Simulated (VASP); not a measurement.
# ZrS2 in VASP: single point with PBE

Aim: the single point of ZrS2 with PBE.

All numbers are computed with VASP 6.6.1; they aren't measurements. Logs are shortened: lines on timing, memory, paths and dates and some standing lists are left out, and cuts for length are marked.

## (1) The cell of the first run

The cell holds a slab with vacuum, 3 atoms: a = 3.630 Å, b = 3.630 Å, c = 15.916 Å, α = 90.00°, β = 90.00°, γ = 120.00°.

## (2) Single point, PBE

File INCAR:

```
PREC     = Accurate       # precision mode
ENCUT    = 400            # plane-wave cutoff, eV
EDIFF    = 1E-6           # SCF threshold, eV
ISMEAR   = 0              # smearing method
SIGMA    = 0.05           # smearing width, eV
LREAL    = False          # projectors in reciprocal space
LASPH    = True           # aspherical terms in the spheres
NELM     = 120            # most SCF steps
ALGO     = Normal         # electronic algorithm
ISIF     = 2              # what is computed and relaxed
LWAVE    = False          # write WAVECAR
LCHARG   = False          # write CHGCAR
GGA      = PE             # functional
NBANDS   = 19             # bands
GGA_COMPAT= False        
NELMDL   = -8
```

File KPOINTS:

```
Automatic mesh
0
Gamma
  24 24 1
```

File POSCAR:

```
ZrS2
1.0
    3.6299990400      0.0000000000      0.0000000000
   -1.8149995200      3.1436713800      0.0000000000
    0.0000000000      0.0000000000     15.9156400000
Zr S
1 2
Direct
    0.0000000000      0.0000000000      0.5000000000
    0.3333333300      0.6666666700      0.5915966900
    0.6666666700      0.3333333300      0.4084033100
```

Potentials or basis: VASP PAW PBE potentials, release 64 (Zr_sv, S).

The run is started by

```bash
> cat potpaw_PBE.64/Zr_sv/POTCAR potpaw_PBE.64/S/POTCAR > POTCAR
> mpirun -np 1 vasp_std > vasp.out
```

OUTCAR:

```text
PREC = Accurate
   ENCUT = 400
   EDIFF = 1E-6
   ISMEAR = 0
   LREAL = False
   LASPH = True
   NELM = 120
   ISIF = 2
   GGA = PE
   NELMDL = -8

 ion  position               nearest neighbor table
   1  0.000  0.000  0.500-   2 2.55   3 2.55   2 2.55   3 2.55   3 2.55   2 2.55
   2  0.333  0.667  0.592-   1 2.55   1 2.55   1 2.55
   3  0.667  0.333  0.408-   1 2.55   1 2.55   1 2.55

  LATTYP: Found a hexagonal cell.
 ALAT       =     3.6299990400
 C/A-ratio  =     4.3844749887

  Lattice vectors:

 A1 = (   3.6299990400,   0.0000000000,   0.0000000000)
 A2 = (  -1.8149995200,   3.1436713800,   0.0000000000)
 A3 = (   0.0000000000,   0.0000000000,  15.9156400000)

Analysis of symmetry for initial positions (statically):
=====================================================================
 Subroutine PRICEL returns:
 Original cell was already a primitive cell.

 Routine SETGRP: Setting up the symmetry group for a
 hexagonal supercell.

 Subroutine GETGRP returns: Found 12 space group operations
 (whereof 12 operations were pure point group operations)
 out of a pool of 24 trial point group operations.

The static configuration has the point symmetry D_3d.

Analysis of symmetry for dynamics (positions and initial velocities):
=====================================================================
 Subroutine PRICEL returns:
 Original cell was already a primitive cell.

 Routine SETGRP: Setting up the symmetry group for a
 hexagonal supercell.

 Subroutine GETGRP returns: Found 12 space group operations
 (whereof 12 operations were pure point group operations)
 out of a pool of 24 trial point group operations.

The dynamic configuration has the point symmetry D_3d.

 Subroutine INISYM returns: Found 12 space group operations
 (whereof 12 operations are pure point group operations),
 and found     1 'primitive' translations

----------------------------------------------------------------------------------------

                                     Primitive cell

  volume of cell :     181.6217

  direct lattice vectors                    reciprocal lattice vectors
     3.629999040  0.000000000  0.000000000     0.275482167  0.159049703  0.000000000
    -1.814999520  3.143671380  0.000000000     0.000000000  0.318099406  0.000000000
     0.000000000  0.000000000 15.915640000     0.000000000  0.000000000  0.062831278

  length of vectors
     3.629999040  3.629999036 15.915640000     0.318099406  0.318099406  0.062831278

  position of ions in fractional coordinates (direct lattice)
[... 77 lines left out ...]
   LSORBIT =      F    spin-orbit coupling
   LASPH  =      T    aspherical Exc in radial PAW
   ENCUT  =  400.0 eV  29.40 Ry    5.42 a.u.   5.92  5.92 25.95*2*pi/ulx,y,z
   NELM   =    120;   NELMIN=  2; NELMDL= -8     # of ELM steps
   EDIFF  = 0.1E-05   stopping-criterion for ELM
   LREAL  =      F    real-space projection
   EDIFFG = 0.1E-04   stopping-criterion for IOM
   NSW    =      0    number of steps for IOM
   IBRION =     -1    ionic relax: 0-MD 1-quasi-New 2-CG
   NFREE  =      0    steps in history (QN), initial steepest desc. (CG)
   ISIF   =      2    stress and relaxation
   ISYM   =      2    0-nonsym 1-usesym 2-fastsym
   POTIM  = 0.5000    time-step for ionic-motion
   TEBEG  =    0.0;   TEEND  =   0.0 temperature during run
   PSTRESS=    0.0 pullay stress
   NELECT =      24.0000    total number of electrons
   NUPDOWN=      -1.0000    fix difference up-down
   EMIN   =  10.00;   EMAX   =-10.00  energy-range for DOS
   EFERMI =   0.00;   METHOD = LEGACY
   ISMEAR =     0;   SIGMA  =   0.05  broadening in eV -4-tet -1-fermi 0-gaus
   EFERMI_NEDOS =   21; number of points for ismear=-14 and -15
   IALGO  =     38    algorithm
   IMIX   =      4    mixing-type and parameters
     AMIX     =   0.40;   BMIX     =  1.00
     AMIX_MAG =   1.60;   BMIX_MAG =  1.00
  volume/ion in A,a.u.               =      60.54       408.55
  Fermi-wavevector in a.u.,A,eV,Ry     =   0.833853  1.575753  9.460271  0.695310
  Thomas-Fermi vector in A             =   1.947146
   LORBIT       =      0    0 simple, 1 ext, 2 COOP (PROOUT), +10 PAW based schemes
   GGA     = PE    functional components
   LHFCALC =     F    Hartree Fock is set to
   AEXX    =    0.0000 exact exchange contribution
   IVDW    =     0    specifies the selected vdW correction
   LEPSILON=     F    determine dielectric tensor
   LRPA    =     F    only Hartree local field effects (RPA)
 non-spin polarized calculation
 Gauss-broadening in eV      SIGMA  =   0.05
  energy-cutoff  :      400.00
  volume of cell :      181.62
 maximum number of plane-waves:      3328
 NGX is ok and might be reduce to    24

 number of electron      24.0000006 magnetization

 Free energy of the ion-electron system (eV)
  ---------------------------------------------------
  ext. energy  EPLUGINS =         0.00000000
  ---------------------------------------------------
  free energy    TOTEN  =       -21.41538077 eV

  energy without entropy =      -21.41538077  energy(sigma->0) =      -21.41538077

 E-fermi :  -1.9364     XC(G=0):  -4.1537

 val. band max:       -2.2801109708   @ k =   0.0000   0.0000   0.0000
 cond. band min:      -1.2102470863   @ k =   0.5000  -0.0000   0.0000
 fundamental gap:      1.0698638845
 Fermi energy:        -1.9364251670

 k-point     1 :       0.0000    0.0000    0.0000
  band No.  band energies     occupation
      1     -51.1056      2.00000
      2     -29.1838      2.00000
      3     -29.0164      2.00000
      4     -29.0164      2.00000
      5     -14.7782      2.00000
      6     -13.6091      2.00000
[... 505 lines left out ...]
      6     -13.3691      2.00000
[... 11 lines left out ...]
     18       4.2163      0.00000
     19       4.9988      0.00000

 [... further k-points ...]
[... 5 lines left out ...]
  --------------------------------------------------------------------------------------
  -------------------------------------------------------------------------------------
  Total        1.2987648      1.2987648      0.5258316     -0.0000000      0.0000000      0.0000000
  in kB       11.4570635     11.4570635      4.6386280     -0.0000000      0.0000000      0.0000000
  external PRESSURE =       9.1842516 kB  Pullay stress =       0.0000000 kB

 VOLUME and BASIS-vectors are now :
 -----------------------------------------------------------------------------
  energy-cutoff  :      400.00
  volume of cell :      181.62
      direct lattice vectors                 reciprocal lattice vectors
     3.629999040  0.000000000  0.000000000     0.275482167  0.159049703  0.000000000
    -1.814999520  3.143671380  0.000000000     0.000000000  0.318099406  0.000000000
     0.000000000  0.000000000 15.915640000     0.000000000  0.000000000  0.062831278

 POSITION                                       TOTAL-FORCE (eV/Angst)
 -----------------------------------------------------------------------------------
      0.00000      0.00000      7.95782        -0.000000      0.000000      0.000000
     -0.00000      2.09578      9.41564        -0.000000      0.000000      0.195784
      1.81500      1.04789      6.50000         0.000000     -0.000000     -0.195784
 -----------------------------------------------------------------------------------
    total drift:                                0.000000     -0.000000      0.000000

  FREE ENERGIE OF THE ION-ELECTRON SYSTEM (eV)
  ---------------------------------------------------
  free  energy   TOTEN  =       -21.4153807694 eV

  energy  without entropy=      -21.4153807694  energy(sigma->0) =      -21.41538077
```

OSZICAR:

```text
N       E                     dE             d eps       ncg     rms          rms(c)
DAV:   1     0.152128010257E+03    0.15213E+03   -0.99161E+03  2734   0.828E+02
DAV:   2    -0.758731081365E+01   -0.15972E+03   -0.15648E+03  3096   0.223E+02
DAV:   3    -0.230669677598E+02   -0.15480E+02   -0.15420E+02  4062   0.600E+01
[... 16 lines left out ...]
DAV:  20    -0.214153290720E+02   -0.40025E-04   -0.17465E-06  2512   0.445E-03    0.254E-03
DAV:  21    -0.214153699957E+02   -0.40924E-04   -0.29039E-06  2769   0.515E-03    0.148E-03
DAV:  22    -0.214153793457E+02   -0.93500E-05   -0.55326E-07  2400   0.211E-03    0.512E-04
DAV:  23    -0.214153804333E+02   -0.10876E-05   -0.51027E-08  2266   0.688E-04    0.311E-04
DAV:  24    -0.214153807694E+02   -0.33609E-06   -0.13230E-08  1980   0.376E-04
   1 F= -.21415381E+02 E0= -.21415381E+02  d E =-.296112E-24
```

It took 5.1 min on 1 thread of Intel Xeon 8481C, shared host; peak memory 0.31 GiB.

What came out:

- Free energy: -21.4154 eV
- Largest force: 0.196 eV/Å
- Band gap on the k mesh: 1.07 eV (least direct gap 1.68 eV)

Forces on the atoms (eV/Å):
```
Zr   0.000  0.000  0.000
S    0.000  0.000  0.196
S    0.000  0.000 -0.196
```

Levels at points of the mesh, in eV from the valence-band top:
```csv
k point,band 8,band 9,band 10,band 11,band 12,band 13,band 14,band 15,band 16,band 17
"(0.00, 0.00, 0.00)",-2.64,-2.64,-0.93,0.00,0.00,1.68,1.68,2.56,5.26,5.26
"(0.50, 0.00, 0.00)",-2.81,-2.45,-2.35,-1.22,-0.93,1.07,3.49,3.83,5.67,6.33
```

Caveat: there is no dipole correction, which matters where the two faces differ.
